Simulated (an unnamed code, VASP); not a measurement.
**Two plane-wave programs on Si**

File INCAR:

```
SYSTEM = Si
ALGO = Normal
EDIFF = 1E-6
EDIFFG = -0.01
ENCUT = 600
GGA = PE
IBRION = 2
ISIF = 3
ISMEAR = 0
LASPH = .True.
LCHARG = .False.
LREAL = .False.
LWAVE = .False.
NELM = 60
NSW = 100
PREC = Accurate
SIGMA = 0.1
```

File KPOINTS:

```
k-points
0
Gamma
  24 24 24
  0 0 0
```

POSCAR

```
Si
1.0
    1.8015111600     -1.7836188589      0.0000000000
    1.8015111600      1.7836188589      0.0000000000
   -1.2964285377      0.0000000000      2.3301419849
Si
1
Direct
    0.0000000000      0.0000000000      0.5000000000
```

Input for the unnamed code:

```yaml
crystal:
  lattice:
    - [1.80151116, -1.7836188589, 0.0]
    - [1.80151116, 1.7836188589, 0.0]
    - [-1.2964285377, 0.0, 2.3301419849]
  atoms:
    - { symbol: Si, position: [0.0, 0.0, 0.5] }
basis:
  ecutwfc: 420
kpoints:
  mp_grid: { grid: [24, 24, 24] }
hamiltonian:
  xc: pbe
scf:
  occupations: { method: gaussian, width: 0.1 }
output:
  forces: true
  stress: true
  eigenvalues: true
relax:
  adjacent_minimum: "off"
  f_tol: 0.01
  max_steps: 80
  cell: { stress_tol: 0.05 }
```

Alike in both runs: task relaxation of cell and atoms; functional PBE; k mesh 24 × 24 × 24; occupations gaussian, width 0.1 eV; no spin polarisation.

```csv
,VASP,unnamed code
version,VASP 6.6.1,unnamed code
potentials or method,"VASP PAW PBE potentials, release 64 (Si)","scalar-relativistic, plane waves, PAW"
plane-wave cutoff (eV),600,420
valence electrons in the cell,4,4
```

|  | VASP | unnamed code | unnamed code less VASP |
| --- | --- | --- | --- |
| gap on the k mesh at the Fermi level, each at its own relaxed structure (eV) | none | none | - |
| relaxed volume (Å³/atom) | 15.10 | 16.22 | +1.118 |
| relaxed length of the cell vector where the two differ most in proportion (Å) | 2.646 | 2.531 | -0.1152 |

A gap of «none» marks a metal or a gap that the smearing closes. One of these differences is far larger than is usual between the two programs; its cause wasn't traced.

How long it took:

- unnamed code: 7.5 min of wall time on 1 thread of an Intel Xeon at 2.7 GHz, started by `dft run input.yaml --threads 1 --pin off --max-ram 2560MiB --backend cpu --events-out ev --progress --plain --runs-dir out`.

Each time is that of a single run on a host shared with other jobs, which can slow it. The unnamed code's time covers its whole relaxation, of 19 steps. The unnamed code was a development build. These times show the scale of the cost.
